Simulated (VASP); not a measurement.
# Ca4As3 (P-62m) in VASP: notebook

Ca4As3 is run at these levels: PBE; tasks: single point, relaxation of cell and atoms.

Everything below comes from runs of VASP 6.6.1. Logs are shortened: lines on timing, memory, paths and dates and some standing lists are left out, and cuts for length are marked.

## Step 1: The cell of the first run

Symmetry: P-62m, No. 189, hexagonal system. Conventional cell: a = 6.294 Å, b = 6.294 Å, c = 7.534 Å, α = 90.00°, β = 90.00°, γ = 120.00°. Within 4.0 Å of Ca (site symmetry 3) lie 3 As at 2.98 Å and 5 Ca at 3.63 to 3.90 Å. As (site symmetry m2m) has 2 As at 2.82 Å and 4 Ca at 2.98 Å within 3.7 Å.

The cell was generated, and may not be a known phase.

## Step 2: Single point, PBE

INCAR reads:

```
PREC = Accurate
ENCUT = 520
EDIFF = 1E-6
ISMEAR = 0
SIGMA = 0.1
LREAL = F
LASPH = T
NELM = 100
ALGO = Normal
ISIF = 2
LWAVE = F
LCHARG = F
GGA = PE
NBANDS = 36
```

KPOINTS reads:

```
regular mesh
0
Gamma
  6 6 6
```

POSCAR reads:

```
Ca4As3
1.0
    6.2942598434      0.0000000000      0.0000000000
   -3.1471299217      5.4509889224      0.0000000000
    0.0000000000      0.0000000000      7.5335926536
Ca As
4 3
Direct
    0.3333333333      0.6666666667      0.7590922855
    0.3333333333      0.6666666667      0.2409077145
    0.6666666667      0.3333333333      0.2409077145
    0.6666666667      0.3333333333      0.7590922855
    0.7415584757      0.0000000000      0.0000000000
    0.0000000000      0.7415584757      0.0000000000
    0.2584415243      0.2584415243      0.0000000000
```

Potentials or basis: VASP PAW PBE potentials, release 64 (Ca_sv, As).

Command:

```
cat potpaw_PBE.64/Ca_sv/POTCAR potpaw_PBE.64/As/POTCAR > POTCAR
mpirun -np 1 vasp_std > vasp.out
```

OUTCAR:

```text
PREC = Accurate
   ENCUT = 520
   EDIFF = 1E-6
   ISMEAR = 0
   LREAL = F
   LASPH = T
   NELM = 100
   ISIF = 2
   GGA = PE

 ion  position               nearest neighbor table
   1  0.333  0.667  0.759-   6 2.98   5 2.98   7 2.98
   2  0.333  0.667  0.241-   6 2.98   5 2.98   7 2.98
   3  0.667  0.333  0.241-   5 2.98   6 2.98   7 2.98
   4  0.667  0.333  0.759-   5 2.98   6 2.98   7 2.98
   5  0.742  0.000  0.000-   7 2.82   6 2.82   4 2.98   3 2.98   2 2.98   1 2.98
   6  0.000  0.742  0.000-   7 2.82   5 2.82   2 2.98   1 2.98   4 2.98   3 2.98
   7  0.258  0.258  0.000-   6 2.82   5 2.82   1 2.98   2 2.98   3 2.98   4 2.98

  LATTYP: Found a hexagonal cell.
 ALAT       =     6.2942598434
 C/A-ratio  =     1.1968988953

  Lattice vectors:

 A1 = (   6.2942598434,   0.0000000000,   0.0000000000)
 A2 = (  -3.1471299217,   5.4509889224,   0.0000000000)
 A3 = (   0.0000000000,   0.0000000000,   7.5335926536)

Analysis of symmetry for initial positions (statically):
=====================================================================
 Subroutine PRICEL returns:
 Original cell was already a primitive cell.

 Routine SETGRP: Setting up the symmetry group for a
 hexagonal supercell.

 Subroutine GETGRP returns: Found 12 space group operations
 (whereof 12 operations were pure point group operations)
 out of a pool of 24 trial point group operations.

The static configuration has the point symmetry D_3h.

Analysis of symmetry for dynamics (positions and initial velocities):
=====================================================================
 Subroutine PRICEL returns:
 Original cell was already a primitive cell.

 Routine SETGRP: Setting up the symmetry group for a
 hexagonal supercell.

 Subroutine GETGRP returns: Found 12 space group operations
 (whereof 12 operations were pure point group operations)
 out of a pool of 24 trial point group operations.

The dynamic configuration has the point symmetry D_3h.

 Subroutine INISYM returns: Found 12 space group operations
 (whereof 12 operations are pure point group operations),
 and found     1 'primitive' translations

----------------------------------------------------------------------------------------

                                     Primitive cell

  volume of cell :     258.4771

  direct lattice vectors                    reciprocal lattice vectors
     6.294259843  0.000000000  0.000000000     0.158874915  0.091726475  0.000000000
    -3.147129922  5.450988922  0.000000000     0.000000000  0.183452950  0.000000000
     0.000000000  0.000000000  7.533592654     0.000000000  0.000000000  0.132738794

  length of vectors
     6.294259843  6.294259843  7.533592654     0.183452950  0.183452950  0.132738794

  position of ions in fractional coordinates (direct lattice)
     0.333333333  0.666666667  0.759092286
     0.333333333  0.666666667  0.240907714
     0.666666667  0.333333333  0.240907714
     0.666666667  0.333333333  0.759092286
     0.741558476  0.000000000  0.000000000
     0.000000000  0.741558476  0.000000000
     0.258441524  0.258441524  0.000000000

  ion indices of the primitive-cell ions
   primitive index   ion index
                 1           1
                 2           2
                 3           3
                 4           4
                 5           5
                 6           6
                 7           7

----------------------------------------------------------------------------------------

 KPOINTS: regular mesh

Automatic generation of k-mesh.
 Grid dimensions read from file:
 generate k-points for:    6    6    6

 Generating k-lattice:

  Cartesian coordinates                     Fractional coordinates (reciprocal lattice)
     0.026479153  0.015287746  0.000000000     0.166666667  0.000000000  0.000000000
     0.000000000  0.030575492  0.000000000     0.000000000  0.166666667  0.000000000
     0.000000000  0.000000000  0.022123132     0.000000000  0.000000000  0.166666667

  Length of vectors
     0.030575492  0.030575492  0.022123132

  Shift w.r.t. Gamma in fractional coordinates (k-lattice)
     0.000000000  0.000000000  0.000000000

 Subroutine IBZKPT returns following result:
 ===========================================

 Found     28 irreducible k-points:

 Following reciprocal coordinates:
            Coordinates               Weight
  0.000000  0.000000  0.000000      1.000000
  0.166667 -0.000000  0.000000      6.000000
  0.333333 -0.000000  0.000000      6.000000
  0.500000 -0.000000  0.000000      3.000000
  0.166667  0.166667  0.000000      6.000000
  0.333333  0.166667  0.000000     12.000000
[... 16 lines left out ...]
  0.166667 -0.000000  0.500000      6.000000
  0.333333 -0.000000  0.500000      6.000000
 [... further k-points ...]
   k-points           NKPTS =     28   k-points in BZ     NKDIM =     28   number of bands    NBANDS=     36
   number of dos      NEDOS =    301   number of ions     NIONS =      7
   total plane-waves  NPLWV = 129024
   dimension x,y,z NGX =    48 NGY =   48 NGZ =   56
   dimension x,y,z NGXF=    96 NGYF=   96 NGZF=  112
   ions per type =               4   3
   NGX,Y,Z   is equivalent  to a cutoff of  12.68, 12.68, 12.36 a.u.
   NGXF,Y,Z  is equivalent  to a cutoff of  25.36, 25.36, 24.72 a.u.
 SYSTEM =  unknown system
   PREC   = accura    normal or accurate (medium, high low for compatibility)
   ISTART =      0    job   : 0-new  1-cont  2-samecut
   ICHARG =      2    charge: 1-file 2-atom 10-const
   ISPIN  =      1    spin polarized calculation?
   LNONCOLLINEAR =      F non collinear calculations
   LSORBIT =      F    spin-orbit coupling
   LASPH  =      T    aspherical Exc in radial PAW
   ENCUT  =  520.0 eV  38.22 Ry    6.18 a.u.  11.70 11.70 14.01*2*pi/ulx,y,z
   NELM   =    100;   NELMIN=  2; NELMDL= -5     # of ELM steps
   EDIFF  = 0.1E-05   stopping-criterion for ELM
   LREAL  =      F    real-space projection
   EDIFFG = 0.1E-04   stopping-criterion for IOM
   NSW    =      0    number of steps for IOM
   IBRION =     -1    ionic relax: 0-MD 1-quasi-New 2-CG
   NFREE  =      0    steps in history (QN), initial steepest desc. (CG)
   ISIF   =      2    stress and relaxation
   ISYM   =      2    0-nonsym 1-usesym 2-fastsym
   POTIM  = 0.5000    time-step for ionic-motion
   TEBEG  =    0.0;   TEEND  =   0.0 temperature during run
   PSTRESS=    0.0 pullay stress
   NELECT =      55.0000    total number of electrons
   NUPDOWN=      -1.0000    fix difference up-down
   EMIN   =  10.00;   EMAX   =-10.00  energy-range for DOS
   EFERMI =   0.00;   METHOD = LEGACY
   ISMEAR =     0;   SIGMA  =   0.10  broadening in eV -4-tet -1-fermi 0-gaus
   EFERMI_NEDOS =   21; number of points for ismear=-14 and -15
   IALGO  =     38    algorithm
   IMIX   =      4    mixing-type and parameters
     AMIX     =   0.40;   BMIX     =  1.00
     AMIX_MAG =   1.60;   BMIX_MAG =  1.00
  volume/ion in A,a.u.               =      36.93       249.18
  Fermi-wavevector in a.u.,A,eV,Ry     =   0.977361  1.846945 12.996756  0.955235
  Thomas-Fermi vector in A             =   2.108052
   LORBIT       =      0    0 simple, 1 ext, 2 COOP (PROOUT), +10 PAW based schemes
   GGA     = PE    functional components
   LHFCALC =     F    Hartree Fock is set to
   AEXX    =    0.0000 exact exchange contribution
   IVDW    =     0    specifies the selected vdW correction
   LEPSILON=     F    determine dielectric tensor
   LRPA    =     F    only Hartree local field effects (RPA)
 non-spin polarized calculation
 Gauss-broadening in eV      SIGMA  =   0.10
  energy-cutoff  :      520.00
  volume of cell :      258.48
 maximum number of plane-waves:      6980
 NGX is ok and might be reduce to    48

 number of electron      54.9999992 magnetization

 Free energy of the ion-electron system (eV)
  ---------------------------------------------------
  ext. energy  EPLUGINS =         0.00000000
  ---------------------------------------------------
  free energy    TOTEN  =       -23.43600403 eV

  energy without entropy =      -23.39978131  energy(sigma->0) =      -23.41789267

 E-fermi :   2.0602     XC(G=0):  -7.6848

 val. band max:        2.0518422597   @ k =   0.3333   0.3333   0.5000
 cond. band min:       2.0826021914   @ k =   0.1667   0.1667   0.3333
 fundamental gap:      0.0307599317
 Fermi energy:         2.0601516953

 k-point     1 :       0.0000    0.0000    0.0000
  band No.  band energies     occupation
      1     -39.7464      2.00000
      2     -39.7374      2.00000
      3     -39.7278      2.00000
      4     -39.7194      2.00000
      5     -20.8399      2.00000
      6     -20.8399      2.00000
[... 28 lines left out ...]
     35       4.1900      0.00000
     36       4.1901      0.00000

 k-point     2 :       0.1667   -0.0000    0.0000
  band No.  band energies     occupation
      1     -39.7453      2.00000
      2     -39.7364      2.00000
      3     -39.7289      2.00000
      4     -39.7204      2.00000
      5     -20.8425      2.00000
      6     -20.8350      2.00000
[... 28 lines left out ...]
     35       4.0572      0.00000
     36       4.1892      0.00000

 k-point     3 :       0.3333   -0.0000    0.0000
  band No.  band energies     occupation
      1     -39.7425      2.00000
      2     -39.7336      2.00000
      3     -39.7318      2.00000
      4     -39.7232      2.00000
      5     -20.8475      2.00000
      6     -20.8273      2.00000
[... 28 lines left out ...]
     35       3.8931      0.00000
     36       3.9204      0.00000
[... 742 lines left out ...]
 k-point    23 :       0.1667   -0.0000    0.5000
  band No.  band energies     occupation
      1     -39.7429      2.00000
      2     -39.7388      2.00000
      3     -39.7266      2.00000
      4     -39.7228      2.00000
      5     -20.8384      2.00000
      6     -20.8309      2.00000
[... 28 lines left out ...]
     35       4.2439      0.00000
     36       4.3803      0.00000

 k-point    24 :       0.3333   -0.0000    0.5000
  band No.  band energies     occupation
      1     -39.7401      2.00000
      2     -39.7360      2.00000
      3     -39.7294      2.00000
      4     -39.7255      2.00000
      5     -20.8432      2.00000
      6     -20.8315      2.00000
[... 28 lines left out ...]
     35       3.9013      0.00000
     36       4.3181      0.00000

 [... further k-points ...]

------------------------ aborting loop because EDIFF is reached ----------------------------------------

  FORCE on cell =-STRESS in cart. coord.  units (eV):
  Direction    XX          YY          ZZ          XY          YZ          ZX
  --------------------------------------------------------------------------------------
  -------------------------------------------------------------------------------------
  Total        0.0767890      0.0767890      0.1753656      0.0000000      0.0000000      0.0000000
  in kB        0.4759789      0.4759789      1.0870082      0.0000000      0.0000000      0.0000000
  external PRESSURE =       0.6796553 kB  Pullay stress =       0.0000000 kB

 VOLUME and BASIS-vectors are now :
 -----------------------------------------------------------------------------
  energy-cutoff  :      520.00
  volume of cell :      258.48
      direct lattice vectors                 reciprocal lattice vectors
     6.294259843  0.000000000  0.000000000     0.158874915  0.091726475  0.000000000
    -3.147129922  5.450988922  0.000000000     0.000000000  0.183452950  0.000000000
     0.000000000  0.000000000  7.533592654     0.000000000  0.000000000  0.132738794

 POSITION                                       TOTAL-FORCE (eV/Angst)
 -----------------------------------------------------------------------------------
     -0.00000      3.63399      5.71869        -0.000000     -0.000000     -0.021099
     -0.00000      3.63399      1.81490        -0.000000     -0.000000      0.021099
      3.14713      1.81700      1.81490        -0.000000     -0.000000      0.021099
      3.14713      1.81700      5.71869        -0.000000     -0.000000     -0.021099
      4.66756      0.00000      0.00000         0.012467     -0.000000      0.000000
     -2.33378      4.04223      0.00000        -0.006233      0.010797      0.000000
      0.81335      1.40876      0.00000        -0.006233     -0.010797      0.000000
 -----------------------------------------------------------------------------------
    total drift:                                0.000000      0.000000     -0.000000

  FREE ENERGIE OF THE ION-ELECTRON SYSTEM (eV)
  ---------------------------------------------------
  free  energy   TOTEN  =       -23.4360040300 eV

  energy  without entropy=      -23.3997813085  energy(sigma->0) =      -23.41789267
```

It took 2.9 min on 1 thread of Intel Xeon 6975P-C (Granite Rapids), shared host; peak memory 0.45 GiB.

Results:

- Free energy: -23.4360 eV
- Pressure: 0.1 GPa
- Largest force: 0.021 eV/Å
- Band gap on the k mesh: zero (an odd number of electrons rules out a gap without spin polarisation)

Forces in eV/Å, atoms in the order of the input:
```
Ca   0.000  0.000 -0.021
Ca   0.000  0.000  0.021
Ca   0.000  0.000  0.021
Ca   0.000  0.000 -0.021
As   0.012  0.000  0.000
As  -0.006  0.011  0.000
As  -0.006 -0.011  0.000
```

Caveat: an odd number of electrons without spin polarisation forces a metal; a magnetic or distorted state may lie lower.

## Step 3: Relaxation of cell and atoms, PBE

This run uses another cell than the first one, of 36.82 Å³/atom.

INCAR reads:

```
PREC = Accurate
ENCUT = 600
EDIFF = 1E-6
ISMEAR = 0
SIGMA = 0.1
LREAL = F
LASPH = T
NELM = 100
ALGO = Normal
ISIF = 3
LWAVE = F
LCHARG = F
GGA = PE
IBRION = 2
NSW = 100
EDIFFG = -0.01
```

KPOINTS reads:

```
Automatic mesh
0
Gamma
  6 6 6
```

POSCAR reads:

```
Ca4As3
1.0
    6.2888195650      0.0000000000      0.0000000000
   -3.1444097825      5.4462775031      0.0000000000
    0.0000000000      0.0000000000      7.5255779898
Ca As
4 3
Direct
    0.3333333333      0.6666666667      0.7587165457
    0.3333333333      0.6666666667      0.2412834543
    0.6666666667      0.3333333333      0.2412834543
    0.6666666667      0.3333333333      0.7587165457
    0.7362157600      0.0000000000      0.0000000000
    0.0000000000      0.7362157600      0.0000000000
    0.2637842400      0.2637842400      0.0000000000
```

Potentials or basis: VASP PAW PBE potentials, release 64 (Ca_sv, As).

Command:

```
cat potpaw_PBE.64/Ca_sv/POTCAR potpaw_PBE.64/As/POTCAR > POTCAR
mpirun -np 1 vasp_std > vasp.out
```

It took 12 min on 1 thread of Intel Xeon 6975P-C (Granite Rapids), shared host; peak memory 0.58 GiB.

Results (log left out):

| Quantity | Value |
| --- | --- |
| Free energy | -23.4371 eV |
| Relaxed volume | 37.00 Å³/atom |
| Relaxed cell | a = 6.292 Å, b = 6.292 Å, c = 7.554 Å, α = 90.00°, β = 90.00°, γ = 120.00° |
| Space group after relaxing (to 0.1 Å) | P-62m (No. 189) |
| Energy gained by relaxing | 1.7 meV/atom |
| Ionic steps | 6 |
| Pressure after relaxing | 0.0 GPa |
| Largest force after relaxing | 0.009 eV/Å |
| Band gap on the k mesh | zero (an odd number of electrons rules out a gap without spin polarisation) |

Forces in eV/Å, atoms in the order of the input:
```
Ca   0.000  0.000 -0.009
Ca   0.000  0.000  0.009
Ca   0.000  0.000  0.009
Ca   0.000  0.000 -0.009
As   0.004  0.000  0.000
As  -0.002  0.003  0.000
As  -0.002 -0.003  0.000
```

Step by step:
```
step  energy change (eV)  largest force (eV/Å)  pressure (GPa)  volume (Å³)
   1              0.0000                0.2003            0.19       257.76
   2             -0.0061                0.1421           -0.01       259.36
   3             -0.0083                0.0816           -0.21       261.03
   4             -0.0112                0.0290           -0.07       259.66
   5             -0.0115                0.0112            0.00       259.08
   6             -0.0117                0.0090            0.00       258.99
```

Final structure:
```xyz
7
Lattice="6.2918 0.0000 0.0000 -3.1459 5.4489 0.0000 0.0000 0.0000 7.5543" Properties=species:S:1:pos:R:3 pbc="T T T"
Ca    0.0000    3.6326    5.7324
Ca    0.0000    3.6326    1.8219
Ca    3.1459    1.8163    1.8219
Ca    3.1459    1.8163    5.7324
As    4.6665    0.0000    0.0000
As   -2.3333    4.0413    0.0000
As    0.8127    1.4076    0.0000
```

Levels at points of the mesh, in eV from the Fermi level:
```tsv
k point	band 23	band 24	band 25	band 26	band 27	band 28	band 29	band 30	band 31	band 32
(0.00, 0.00, 0.00)	-3.26	-1.59	-1.52	-1.31	-1.31	0.87	0.87	1.21	1.52	1.52
(0.50, 0.00, 0.00)	-2.32	-2.07	-1.41	-1.24	-0.40	-0.05	0.19	0.21	0.84	1.33
(0.00, 0.00, 0.50)	-3.25	-1.39	-1.36	-1.36	-0.71	0.49	1.11	1.11	1.22	1.22
(0.50, 0.00, 0.50)	-2.43	-2.27	-1.50	-0.57	-0.14	-0.04	0.14	0.23	0.85	1.25
```

Caveat: an odd number of electrons without spin polarisation forces a metal; a magnetic or distorted state may lie lower.

[end of part 1 of 2]

The gap in the log of VASP goes by the Fermi energy; the results here count the filled bands.